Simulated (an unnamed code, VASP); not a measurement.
# One calculation of ZrSiRu4, two programs

```
CELL_PARAMETERS angstrom
3.45787 0.00000 0.00000
-1.72894 2.99461 0.00000
0.00000 0.00000 7.02921
ATOMIC_POSITIONS crystal
Zr 0.00000 0.00000 0.50000
Si 0.00000 0.00000 0.00000
Ru 0.33333 0.66667 0.75959
Ru 0.33333 0.66667 0.24041
Ru 0.66667 0.33333 0.75959
Ru 0.66667 0.33333 0.24041
```

Change from the starting cell: species swapped into the TiCrB4 type (P6/mmm, No. 191).

Alike in both runs: task relaxation of cell and atoms; functional PBE; k mesh 6 × 6 × 4; occupations gaussian, width 0.1 eV; no spin polarisation.

|  | VASP | unnamed code |
| --- | --- | --- |
| version | VASP 6.6.1 | unnamed code |
| potentials or method | VASP PAW PBE potentials, release 64 (Zr_sv, Si, Ru_pv), cutoff 600 eV | scalar-relativistic, plane waves, PAW |
| valence electrons in the cell | 72 | 80 |

The unnamed code gave:

| Item | Value |
| --- | --- |
| gap on the k mesh at the Fermi level, each at its own relaxed structure (eV) | none |
| relaxed volume (Å³/atom) | 15.30 |
| relaxed length of the cell vector where the two differ most in proportion (Å) | 4.336 |

Question: Estimate VASP's values.

Answer: gap on the k mesh at the Fermi level, each at its own relaxed structure (eV): none; relaxed volume (Å³/atom): 15.29; relaxed length of the cell vector where the two differ most in proportion (Å): 4.334.

A gap of «none» marks a metal or a gap that the smearing closes. VASP's potentials hold 72 valence electrons a cell and the unnamed code's 80, so a difference there can come from the potentials and not from the codes.

Noted on VASP's run: the volume moved by over 15 %.

Run times:

- unnamed code: 52 s of wall time on 1 thread of an Intel Xeon Platinum 8488C (Sapphire Rapids), started by `dft run input.yaml --threads 1 --pin off --max-ram 2560MiB --backend cpu --events-out ev --progress --plain --runs-dir out`.

Each run was timed once on a host shared with other jobs, which can slow it. The unnamed code's time covers its whole relaxation, of 15 steps. The unnamed code was a development build. These times show the scale of the cost.
